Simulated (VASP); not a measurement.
Wanted: the native input for a VASP 6.6.1 run.

- Task: single point
- Functional: PBE
- Potentials or basis: VASP PAW PBE potentials, release 64 (Sn_d, C)
- Cutoff: 600 eV
- k mesh: 5 × 5 × 3
- Occupations: gaussian, width 0.2 eV
- Spin: no spin polarisation
- Dipole correction: no
- Further INCAR settings: ALGO = Normal; EDIFF = 1e-06; NBANDS = 28

The structure of Sn2C3 lies in POSCAR:

```
Sn2C3
1.0
    3.5734804416      0.0000000000      0.0000000000
   -1.7867402208      3.0947248424      0.0000000000
    0.0000000000      0.0000000000      6.4939638784
Sn C
2 3
Direct
    0.3333333333      0.6666666667      0.2337440522
    0.6666666667      0.3333333333      0.7662559478
    0.6666666667      0.3333333333      0.3482361704
    0.3333333333      0.6666666667      0.6517638296
    0.0000000000      0.0000000000      0.0000000000
```

The input as run:

INCAR

```
SYSTEM = Sn2C3
PREC     = Accurate       ! precision mode
ENCUT    = 600            ! plane-wave cutoff, eV
EDIFF    = 1E-6           ! SCF threshold, eV
ISMEAR   = 0              ! smearing method
SIGMA    = 0.2            ! smearing width, eV
LREAL    = .False.        ! projectors in reciprocal space
LASPH    = .True.         ! aspherical terms in the spheres
NELM     = 120            ! most SCF steps
ALGO     = Normal         ! electronic algorithm
ISIF     = 2              ! what is computed and relaxed
LWAVE    = .False.        ! write WAVECAR
LCHARG   = .False.        ! write CHGCAR
GGA      = PE             ! functional
NBANDS   = 28             ! bands
GGA_COMPAT= .False.
```

KPOINTS

```
Automatic mesh
0
Gamma
  5 5 3
  0 0 0
```

Potentials or basis: VASP PAW PBE potentials, release 64 (Sn_d, C).

Run with:

```console
$ cat potpaw_PBE.64/Sn_d/POTCAR potpaw_PBE.64/C/POTCAR > POTCAR
$ mpirun -np 1 vasp_std > vasp.out
```

It gave:

```yaml
Pressure: 0.0 GPa
Largest_force: 0.012 eV/Å
Band_gap_on_the_k_mesh: zero (bands 20 and 21 overlap by 1.14 eV)
```

Caveat: the k points lie up to 0.41 Å⁻¹ apart, too coarse for converged energies and pressures of a metal; spin-orbit coupling is left out, which moves the levels of the heavy elements.

Run time: 34 s on 1 thread of Intel Xeon 8481C (shared host), peak memory 0.22 GiB.
